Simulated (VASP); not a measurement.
# I (Fmmm) in VASP: single point with PBE

Aim: the single point of I with PBE.

Program: VASP 6.6.1. These are calculated values, not measurements. Logs are shortened: lines on timing, memory, paths and dates and some standing lists are left out, and cuts for length are marked.

## (1) The cell of the first run

It takes space group Fmmm (No. 69, orthorhombic). Conventional cell: a = 4.384 Å, b = 4.731 Å, c = 7.820 Å, α = 90.00°, β = 90.00°, γ = 90.00°. Within 4.2 Å of I (site symmetry mmm) lie 4 I at 3.23 Å.

## (2) Single point, PBE

Contents of INCAR:

```
SYSTEM = I
PREC = Accurate
ENCUT = 500
EDIFF = 1E-6
ISMEAR = 1
SIGMA = 0.1
LREAL = .FALSE.
LASPH = .TRUE.
NELM = 120
ALGO = Normal
ISIF = 2
LWAVE = .FALSE.
LCHARG = .FALSE.
GGA = PE
NBANDS = 10
GGA_COMPAT = .FALSE.
```

Contents of KPOINTS:

```
Automatic mesh
0
G
  8 8 8
  0 0 0
```

Contents of POSCAR:

```
I
1.0
    0.0000000000      2.3656004400      3.9098401300
    2.1922454700      0.0000000000      3.9098401300
    2.1922454700      2.3656004400      0.0000000000
I
1
Direct
    0.0000000000      0.0000000000      0.0000000000
```

Potentials or basis: VASP PAW PBE potentials, release 64 (I).

Command:

```console
cat potpaw_PBE.64/I/POTCAR > POTCAR
mpirun -np 1 vasp_std > vasp.out
```

OUTCAR:

```text
SYSTEM = I
   PREC = Accurate
   ENCUT = 500
   EDIFF = 1E-6
   ISMEAR = 1
   LREAL = .FALSE.
   LASPH = .TRUE.
   NELM = 120
   ISIF = 2
   GGA = PE

 ion  position               nearest neighbor table
   1  0.000  0.000  0.000-

  LATTYP: Found a face centered orthorhombic cell.
 ALAT       =     4.3844909400
 B/A-ratio  =     1.0790764412
 C/A-ratio  =     1.7834864679

  Lattice vectors:

 A1 = (   0.0000000000,   2.3656004400,   3.9098401300)
 A2 = (   2.1922454700,   0.0000000000,   3.9098401300)
 A3 = (   2.1922454700,   2.3656004400,   0.0000000000)

Analysis of symmetry for initial positions (statically):
=====================================================================
 Subroutine PRICEL returns:
 Original cell was already a primitive cell.

 Routine SETGRP: Setting up the symmetry group for a
 face centered orthorhombic supercell.

 Subroutine GETGRP returns: Found  8 space group operations
 (whereof  8 operations were pure point group operations)
 out of a pool of  8 trial point group operations.

The static configuration has the point symmetry D_2h.

Analysis of symmetry for dynamics (positions and initial velocities):
=====================================================================
 Subroutine PRICEL returns:
 Original cell was already a primitive cell.

 Routine SETGRP: Setting up the symmetry group for a
 face centered orthorhombic supercell.

 Subroutine GETGRP returns: Found  8 space group operations
 (whereof  8 operations were pure point group operations)
 out of a pool of  8 trial point group operations.

The dynamic configuration has the point symmetry D_2h.

 Subroutine INISYM returns: Found  8 space group operations
 (whereof  8 operations are pure point group operations),
 and found     1 'primitive' translations

----------------------------------------------------------------------------------------

                                     Primitive cell

  volume of cell :      40.5527

  direct lattice vectors                    reciprocal lattice vectors
     0.000000000  2.365600440  3.909840130    -0.228076649  0.211362828  0.127882467
     2.192245470  0.000000000  3.909840130     0.228076649 -0.211362828  0.127882467
     2.192245470  2.365600440  0.000000000     0.228076649  0.211362828 -0.127882467

  length of vectors
     4.569782849  4.482498192  3.225214046     0.336224818  0.336224818  0.336224818

  position of ions in fractional coordinates (direct lattice)
     0.000000000  0.000000000  0.000000000

  ion indices of the primitive-cell ions
   primitive index   ion index
                 1           1

----------------------------------------------------------------------------------------

 KPOINTS: Automatic mesh

Automatic generation of k-mesh.
 Grid dimensions read from file:
 generate k-points for:    8    8    8

 Generating k-lattice:

  Cartesian coordinates                     Fractional coordinates (reciprocal lattice)
    -0.028509581  0.026420354  0.015985308     0.125000000 -0.000000000  0.000000000
     0.028509581 -0.026420354  0.015985308    -0.000000000  0.125000000  0.000000000
     0.028509581  0.026420354 -0.015985308     0.000000000  0.000000000  0.125000000

  Length of vectors
     0.042028102  0.042028102  0.042028102

  Shift w.r.t. Gamma in fractional coordinates (k-lattice)
     0.000000000  0.000000000  0.000000000

 Subroutine IBZKPT returns following result:
 ===========================================

 Found     95 irreducible k-points:

 Following reciprocal coordinates:
            Coordinates               Weight
  0.000000  0.000000  0.000000      1.000000
  0.125000  0.000000  0.000000      8.000000
  0.250000  0.000000  0.000000      8.000000
  0.375000 -0.000000 -0.000000      8.000000
  0.500000  0.000000  0.000000      4.000000
  0.125000  0.125000  0.000000      2.000000
[... 16 lines left out ...]
  0.250000  0.000000  0.125000      8.000000
  0.375000 -0.000000  0.125000      8.000000
 [... further k-points ...]
   k-points           NKPTS =     95   k-points in BZ     NKDIM =     95   number of bands    NBANDS=     10
   number of dos      NEDOS =    301   number of ions     NIONS =      1
   total plane-waves  NPLWV =  31104
   dimension x,y,z NGX =    36 NGY =   36 NGZ =   24
   dimension x,y,z NGXF=    72 NGYF=   72 NGZF=   48
   ions per type =               1
   NGX,Y,Z   is equivalent  to a cutoff of  13.10, 13.35, 12.37 a.u.
   NGXF,Y,Z  is equivalent  to a cutoff of  26.19, 26.70, 24.74 a.u.
 SYSTEM =  I
   PREC   = accura    normal or accurate (medium, high low for compatibility)
   ISTART =      0    job   : 0-new  1-cont  2-samecut
   ICHARG =      2    charge: 1-file 2-atom 10-const
   ISPIN  =      1    spin polarized calculation?
   LNONCOLLINEAR =      F non collinear calculations
   LSORBIT =      F    spin-orbit coupling
   LASPH  =      T    aspherical Exc in radial PAW
   ENCUT  =  500.0 eV  36.75 Ry    6.06 a.u.   8.33  8.17  5.88*2*pi/ulx,y,z
   NELM   =    120;   NELMIN=  2; NELMDL= -5     # of ELM steps
   EDIFF  = 0.1E-05   stopping-criterion for ELM
   LREAL  =      F    real-space projection
   EDIFFG = 0.1E-04   stopping-criterion for IOM
   NSW    =      0    number of steps for IOM
   IBRION =     -1    ionic relax: 0-MD 1-quasi-New 2-CG
   NFREE  =      0    steps in history (QN), initial steepest desc. (CG)
   ISIF   =      2    stress and relaxation
   ISYM   =      2    0-nonsym 1-usesym 2-fastsym
   POTIM  = 0.5000    time-step for ionic-motion
   TEBEG  =    0.0;   TEEND  =   0.0 temperature during run
   PSTRESS=    0.0 pullay stress
   NELECT =       7.0000    total number of electrons
   NUPDOWN=      -1.0000    fix difference up-down
   EMIN   =  10.00;   EMAX   =-10.00  energy-range for DOS
   EFERMI =   0.00;   METHOD = LEGACY
   ISMEAR =     1;   SIGMA  =   0.10  broadening in eV -4-tet -1-fermi 0-gaus
   EFERMI_NEDOS =   21; number of points for ismear=-14 and -15
   IALGO  =     38    algorithm
   IMIX   =      4    mixing-type and parameters
     AMIX     =   0.40;   BMIX     =  1.00
     AMIX_MAG =   1.60;   BMIX_MAG =  1.00
  volume/ion in A,a.u.               =      40.55       273.66
  Fermi-wavevector in a.u.,A,eV,Ry     =   0.911523  1.722529 11.304731  0.830874
  Thomas-Fermi vector in A             =   2.035812
   LORBIT       =      0    0 simple, 1 ext, 2 COOP (PROOUT), +10 PAW based schemes
   GGA     = PE    functional components
   LHFCALC =     F    Hartree Fock is set to
   AEXX    =    0.0000 exact exchange contribution
   IVDW    =     0    specifies the selected vdW correction
   LEPSILON=     F    determine dielectric tensor
   LRPA    =     F    only Hartree local field effects (RPA)
 non-spin polarized calculation
 Methfessel and Paxton  Order N= 1 SIGMA  =   0.10
  energy-cutoff  :      500.00
  volume of cell :       40.55
 maximum number of plane-waves:      1045
 NGX is ok and might be reduce to    36

 number of electron       7.0000000 magnetization

 Free energy of the ion-electron system (eV)
  ---------------------------------------------------
  ext. energy  EPLUGINS =         0.00000000
  ---------------------------------------------------
  free energy    TOTEN  =        -1.36967431 eV

  energy without entropy =       -1.37072426  energy(sigma->0) =       -1.37002430

 E-fermi :   3.4645     XC(G=0):  -8.2616

 val. band max:        3.3908342031   @ k =   0.2500   0.1250   0.1250
 cond. band min:       3.5384727311   @ k =  -0.3750   0.3750   0.1250
 fundamental gap:      0.1476385280
 Fermi energy:         3.4644790055

 k-point     1 :       0.0000    0.0000    0.0000
  band No.  band energies     occupation
      1     -10.3855      2.00000
      2       1.5512      2.00000
      3       4.2621     -0.00000
      4       4.5542     -0.00000
      5       8.0352      0.00000
      6      10.9738      0.00000
      7      11.6954      0.00000
      8      15.6063      0.00000
      9      15.9245      0.00000
     10      15.9297      0.00000

 k-point     2 :       0.1250    0.0000    0.0000
  band No.  band energies     occupation
      1     -10.2202      2.00000
      2       1.5468      2.00000
      3       3.0650      2.00000
      4       4.5210     -0.00000
      5       8.4821      0.00000
      6      11.4034      0.00000
      7      12.9343      0.00000
      8      13.2736      0.00000
      9      15.9539      0.00000
     10      16.6924      0.00000

 k-point     3 :       0.2500    0.0000    0.0000
  band No.  band energies     occupation
      1      -9.7695      2.00000
      2       0.7761      2.00000
      3       1.6440      2.00000
      4       4.7770     -0.00000
      5       9.2401      0.00000
      6      11.4173      0.00000
      7      11.8634      0.00000
      8      15.9172      0.00000
      9      16.4935      0.00000
     10      16.9904      0.00000

 k-point     4 :       0.3750   -0.0000   -0.0000
  band No.  band energies     occupation
      1      -9.2114      2.00000
      2      -0.9993      2.00000
      3       1.7114      2.00000
      4       5.0712     -0.00000
      5       8.7098      0.00000
      6      12.3329      0.00000
      7      12.4546      0.00000
      8      15.3651      0.00000
      9      16.9441      0.00000
     10      17.6932      0.00000
[... 222 lines left out ...]
 k-point    22 :       0.1250    0.0000    0.1250
  band No.  band energies     occupation
      1     -10.0879      2.00000
      2       1.7645      2.00000
      3       3.2211      2.00310
      4       3.3900      1.94919
      5       8.5161      0.00000
      6      12.6880      0.00000
      7      13.2311      0.00000
      8      13.4173      0.00000
      9      13.4899      0.00000
     10      16.1793      0.00000

 k-point    23 :       0.2500    0.0000    0.1250
  band No.  band energies     occupation
      1      -9.6628      2.00000
      2       1.0760      2.00000
      3       1.9441      2.00000
      4       3.6881     -0.00694
      5       9.1921      0.00000
      6      11.2381      0.00000
      7      13.0688      0.00000
      8      13.9305      0.00000
      9      14.3442      0.00000
     10      16.7347      0.00000

 k-point    24 :       0.3750   -0.0000    0.1250
  band No.  band energies     occupation
      1      -9.1053      2.00000
      2      -0.7544      2.00000
      3       2.0056      2.00000
      4       3.9976     -0.00000
      5       9.0342      0.00000
      6      11.3267      0.00000
      7      12.7305      0.00000
      8      13.8868      0.00000
      9      15.5666      0.00000
     10      18.9584      0.00000

 [... further k-points ...]

------------------------ aborting loop because EDIFF is reached ----------------------------------------

  FORCE on cell =-STRESS in cart. coord.  units (eV):
  Direction    XX          YY          ZZ          XY          YZ          ZX
  --------------------------------------------------------------------------------------
  -------------------------------------------------------------------------------------
  Total        0.0758822      0.0344085      0.2282030      0.0000000      0.0000000      0.0000000
  in kB        2.9979968      1.3594315      9.0159688      0.0000000      0.0000000      0.0000000
  external PRESSURE =       4.4577990 kB  Pullay stress =       0.0000000 kB

 VOLUME and BASIS-vectors are now :
 -----------------------------------------------------------------------------
  energy-cutoff  :      500.00
  volume of cell :       40.55
      direct lattice vectors                 reciprocal lattice vectors
     0.000000000  2.365600440  3.909840130    -0.228076649  0.211362828  0.127882467
     2.192245470  0.000000000  3.909840130     0.228076649 -0.211362828  0.127882467
     2.192245470  2.365600440  0.000000000     0.228076649  0.211362828 -0.127882467

 POSITION                                       TOTAL-FORCE (eV/Angst)
 -----------------------------------------------------------------------------------
      0.00000      0.00000      0.00000         0.000000      0.000000      0.000000
 -----------------------------------------------------------------------------------
    total drift:                                0.000000      0.000000      0.000000

  FREE ENERGIE OF THE ION-ELECTRON SYSTEM (eV)
  ---------------------------------------------------
  free  energy   TOTEN  =        -1.3696743127 eV

  energy  without entropy=       -1.3707242621  energy(sigma->0) =       -1.37002430
```

Run time: 32 s. Hardware: 1 thread of Intel Xeon Platinum 8375C at 2.90GHz (Ice Lake), shared host; peak memory 0.17 GiB.

Results:

* Free energy: -1.3697 eV
* Pressure: 0.4 GPa
* Band gap on the k mesh: zero (an odd number of electrons rules out a gap without spin polarisation)

Stress tensor (GPa, compression positive):
```
0.30 0.00 0.00
0.00 0.14 0.00
0.00 0.00 0.90
```

Caveat: spin-orbit coupling is left out, which moves the levels of the heavy elements; an odd number of electrons without spin polarisation forces a metal; a magnetic or distorted state may lie lower.

The gap in the log of VASP goes by the Fermi energy; the results here count the filled bands.